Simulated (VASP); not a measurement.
Here is a VASP 6.6.1 calculation.

Contents of INCAR:

```
  ALGO = Normal
  EDIFF = 1E-7
  ENCUT = 520
  GGA = PE
  ISIF = 2
  ISMEAR = 0
  LASPH = True
  LCHARG = False
  LREAL = False
  LWAVE = False
  NBANDS = 15
  NELM = 80
  PREC = Accurate
  SIGMA = 0.05
```

KPOINTS

```
k-points
0
Gamma
  14 14 14
```

Contents of POSCAR:

```
NiO
1.0
    0.0000000000      2.0774384990      2.0774384990
    2.0774384990      0.0000000000      2.0774384990
    2.0774384990      2.0774384990      0.0000000000
Ni O
1 1
Direct
    0.0000000000      0.0000000000      0.0000000000
    0.5000000000      0.5000000000      0.5000000000
```

Potentials or basis: VASP PAW PBE potentials, release 64 (Ni, O).

Command:

```console
$ cat potpaw_PBE.64/Ni/POTCAR potpaw_PBE.64/O/POTCAR > POTCAR
$ mpirun -np 1 vasp_std > vasp.out
```

Task: What does it give for the band gap on the k mesh?

Result: Zero (band 8 reaches 9.42 eV, above the bottom of band 9 at 6.53 eV).

Task: Estimate the pressure.

Result: 0.8 GPa.

Caveat: the run has no spin polarisation; semilocal functionals often make such compounds metallic where correlation or magnetic order opens a gap, which also shifts bond lengths. Spin polarisation is off, so any magnetic state and its effect on volume and gap are missing.

**Measured values to compare with.**

From “Local correlations, non-local screening, multiplets, and band formation in NiO”, 2012, arxiv:1210.6675, for a bulk crystal of NiO: band gap 4.3 eV.

Against the measured gap of NiO, 4.3 eV (quoted in “Local correlations, non-local screening, multiplets, and band formation in NiO”, 2012, arxiv:1210.6675), the calculated 0.00 eV is off by -4.30 eV. So large a miss can be the level of theory's own, or it may mean another phase, state or a wrong row. The value is that of PBE on a finite k mesh, which can miss the band edges, without temperature or zero-point motion. Semilocal functionals fall short of measured gaps as a rule.

Timing: the PBE single point behind this (2 atoms in its input) needed 24 s of wall time on one MPI rank of Intel Xeon Platinum 8259CL (Skylake/Cascade Lake). The host was shared, so the time is rough.
